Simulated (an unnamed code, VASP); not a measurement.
# One calculation of Ge2Mo3, two programs

```
CELL_PARAMETERS angstrom
3.68327 0.00000 0.00000
0.00000 3.68327 0.00000
0.00000 0.00000 13.30248
ATOMIC_POSITIONS crystal
Ge 0.00000 0.00000 0.80199
Ge 0.50000 0.50000 0.80199
Ge 0.50000 0.50000 0.19801
Ge 0.00000 0.00000 0.19801
Mo 0.00000 0.00000 0.00000
Mo 0.50000 0.50000 0.00000
Mo 0.00000 0.00000 0.50000
Mo 0.50000 0.50000 0.50000
Mo 0.50000 0.00000 0.65957
Mo 0.00000 0.50000 0.34043
```

Alike in both runs: functional PBE; k mesh 4 × 4 × 2; occupations gaussian, width 0.1 eV; no spin polarisation.

The unnamed code relaxed the structure, and its values are those at the end. VASP's run is a single point on that final structure, the one shown.

```csv
,VASP,unnamed code
version,VASP 6.6.1,unnamed code
potentials or method,"VASP PAW PBE potentials, release 64 (Ge_d, Mo_sv)","scalar-relativistic, plane waves, PAW"
plane-wave cutoff (eV),520,420
valence electrons in the cell,140,140
```

The unnamed code gave:

```
gap on the k mesh at the Fermi level (eV) : none
pressure (GPa)                            : 0.0
rms of the force components (eV/Å)        : 0.004
```

Task: Which values does VASP return?

Result: gap on the k mesh at the Fermi level (eV): none; pressure (GPa): 0.3; rms of the force components (eV/Å): 0.004.

A gap of «none» marks a metal or a gap that the smearing closes.

The k mesh is coarse, so the values compare programs but aren't converged.

Time and hardware:

|  | unnamed code | VASP |
| --- | --- | --- |
| wall time | 166 s | not given |
| run on | 1 thread | 1 core |
| processor | Intel Xeon Platinum 8488C (Sapphire Rapids) | Intel Xeon Platinum 8488C (Sapphire Rapids) |
| launch command | `dft run input.yaml --threads 1 --pin off --max-ram 2560MiB --backend cpu --events-out ev --progress --plain --runs-dir out` | `mpirun -np 1 vasp_std > vasp.out` |

Each run was timed once on a host shared with other jobs, which can slow it. The unnamed code's time covers its whole relaxation, of 27 steps. The unnamed code was a development build.
